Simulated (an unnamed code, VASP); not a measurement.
## Two plane-wave programs on KBaI3

The input POSCAR:

```
KBaI3
1.0
    6.7191903973      0.0000000000      0.0000000000
    0.0000000000      6.7191903973      0.0000000000
    0.0000000000      0.0000000000      6.7191903973
K Ba I
1 1 3
Direct
    0.0000000000      0.0000000000      0.0000000000
    0.5000000000      0.5000000000      0.5000000000
    0.5000000000      0.5000000000      0.0000000000
    0.5000000000      0.0000000000      0.5000000000
    0.0000000000      0.5000000000      0.5000000000
```

File INCAR.step1:

```
PREC = Accurate
ENCUT = 520
EDIFF = 1E-5
ISMEAR = 0
SIGMA = 0.01
LREAL = F
LASPH = T
NELM = 80
ALGO = Normal
ISIF = 2
LWAVE = T
LCHARG = F
NBANDS = 28
GGA = PE
```

File INCAR.step2:

```
PREC = Accurate
ENCUT = 520
EDIFF = 1E-6
ISMEAR = 0
SIGMA = 0.01
LREAL = F
LASPH = T
NELM = 80
ALGO = Normal
ISIF = 2
LWAVE = F
LCHARG = F
GGA = PE
LHFCALC = T
HFSCREEN = 0.2079
PRECFOCK = Fast
NBANDS = 28
ISTART = 1
```

File KPOINTS:

```
Automatic mesh
0
Gamma
  3 3 3
```

Input for the unnamed code:

```yaml
crystal:
  lattice:
    - [6.7191903973, 0.0, 0.0]
    - [0.0, 6.7191903973, 0.0]
    - [0.0, 0.0, 6.7191903973]
  atoms:
    - { symbol: K, position: [0.0, 0.0, 0.0] }
    - { symbol: Ba, position: [0.5, 0.5, 0.5] }
    - { symbol: I, position: [0.5, 0.5, 0.0] }
    - { symbol: I, position: [0.5, 0.0, 0.5] }
    - { symbol: I, position: [0.0, 0.5, 0.5] }
kpoints:
  mp_grid: { grid: [3, 3, 3] }
hamiltonian:
  xc: hse06
scf:
  occupations: { method: fixed }
  n_extra_bands: 5
output:
  forces: true
  stress: true
  eigenvalues: true
```

Alike in both runs: task single point; functional HSE06; k mesh 3 × 3 × 3; no spin polarisation.

```csv
,VASP,unnamed code
version,VASP 6.6.1,unnamed code
potentials or method,"VASP PAW PBE potentials, release 64 (K_sv, Ba_sv, I)",plane waves
plane-wave cutoff (eV),520,420
occupations,"gaussian, width 0.01 eV",fixed
valence electrons in the cell,40,70
```

VASP gave:

- gap on the k mesh at the Fermi level (eV): 4.14
- pressure (GPa): 0.1

Q: Which values does the unnamed code return?

A: gap on the k mesh at the Fermi level (eV): 4.14; pressure (GPa): 0.0.

VASP's potentials hold 40 valence electrons a cell and the unnamed code's 70, so a difference there can come from the potentials and not from the codes. The unnamed code's warnings: stress exchange threshold loose, stress scf threshold loose.

Spin-orbit coupling is off throughout.

Run times:

|  | unnamed code | VASP |
| --- | --- | --- |
| wall time | 54 s | not given |
| run on | 4 threads | 1 core |
| processor | Arm Neoverse N1 | Intel Xeon 8481C |
| launch command | `dft run input.yaml --threads 4 --pin off --max-ram 4608MiB --backend cpu --events-out ev --progress --plain --runs-dir out` | `mpirun -np 1 vasp_std > vasp.out` |

Each run was timed once on a host shared with other jobs, which can slow it. A run may also have computed things that aren't shown. The unnamed code was a development build. These times show the scale of the cost.
